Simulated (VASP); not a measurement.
A run of VASP 6.6.1 is set up as follows.

The input INCAR:

```
PREC     = Accurate       # precision mode
ENCUT    = 520            # plane-wave cutoff, eV
EDIFF    = 1E-6           # SCF threshold, eV
ISMEAR   = 0              # smearing method
SIGMA    = 0.1            # smearing width, eV
LREAL    = False          # projectors in reciprocal space
LASPH    = True           # aspherical terms in the spheres
NELM     = 80             # most SCF steps
ALGO     = Normal         # electronic algorithm
ISIF     = 2              # what is computed and relaxed
LWAVE    = False          # write WAVECAR
LCHARG   = False          # write CHGCAR
GGA      = PS             # functional
NBANDS   = 32             # bands
```

File KPOINTS:

```
regular mesh
0
Gamma
  12 12 12
```

File POSCAR:

```
VN2
1.0
   -2.1925263848      2.1925263848      2.5497351119
    2.1925263848     -2.1925263848      2.5497351119
    2.1925263848      2.1925263848     -2.5497351119
V N
2 4
Direct
    0.2500000000      0.2500000000      0.0000000000
    0.7500000000      0.7500000000      0.0000000000
    0.1115473431      0.6115473431      0.7230946861
    0.6115473431      0.8884526569      0.5000000000
    0.8884526569      0.3884526569      0.2769053139
    0.3884526569      0.1115473431      0.5000000000
```

Potentials or basis: VASP PAW PBE potentials, release 64 (V_sv, N).

Command:

```sh
$ cat potpaw_PBE.64/V_sv/POTCAR potpaw_PBE.64/N/POTCAR > POTCAR
$ mpirun -np 1 vasp_std > vasp.out
```

(1) What does it give for the largest force?

(2) Predict the band gap on the k mesh.

(3) What does it give for the pressure?

Results:

(1) 0.090 eV/Å.

(2) zero (bands 23 and 24 overlap by 0.28 eV).

(3) -25.4 GPa.

Caveat: the cell stands under tension; the PAW data sets were made with another functional, which shifts forces and pressure a little; the run has no spin polarisation.

Cost: the PBEsol single point behind this (6 atoms in its input) took 1.9 min (wall time) on one MPI rank of Intel Xeon 6975P-C (Granite Rapids). The host was shared, so the time is rough.
